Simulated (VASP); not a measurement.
A run of VASP 6.6.1 is set up as follows.

File INCAR:

```
SYSTEM = CO2
PREC = Accurate
ENCUT = 1340
EDIFF = 1E-6
ISMEAR = 0
SIGMA = 0.02
LREAL = .False.
LASPH = .True.
NELM = 120
ALGO = Normal
ISIF = 2
LWAVE = .False.
LCHARG = .False.
GGA = PE
NBANDS = 25
GGA_COMPAT = .False.
```

The input KPOINTS:

```
Automatic mesh
0
Gamma
  8 8 8
  0 0 0
```

POSCAR

```
CO2
1.0
   -2.0645969021      2.0645969021      3.0338420454
    2.0645969021     -2.0645969021      3.0338420454
    2.0645969021      2.0645969021     -3.0338420454
C O
2 4
Direct
    0.0000000000      0.0000000000      0.0000000000
    0.7500000000      0.2500000000      0.5000000000
    0.3750000000      0.2733014115      0.3983014115
    0.7266985885      0.1250000000      0.1016985885
    0.8750000000      0.9766985885      0.6016985885
    0.0233014115      0.6250000000      0.8983014115
```

Potentials or basis: VASP PAW PBE potentials, release 64 (C_h, O_h).

Run with:

```bash
$ cat potpaw_PBE.64/C_h/POTCAR potpaw_PBE.64/O_h/POTCAR > POTCAR
$ mpirun -np 1 vasp_std > vasp.out
```

**Question.** What does it give for the band gap on the k mesh?

**Answer.** 7.35 eV (least direct gap 7.70 eV).

**Question.** Predict the pressure.

**Answer.** -11.6 GPa.

Stress tensor (GPa, compression positive):
```
-11.56   0.00   0.00
  0.00 -11.56   0.00
  0.00   0.00 -11.64
```

Caveat: the cell stands under tension. A k mesh can miss the band edges.

Timing: the PBE single point behind this (6 atoms in its input) took 8.5 min of wall time on one MPI rank of AMD EPYC 7R43 (Zen 3). The host was shared with other jobs.
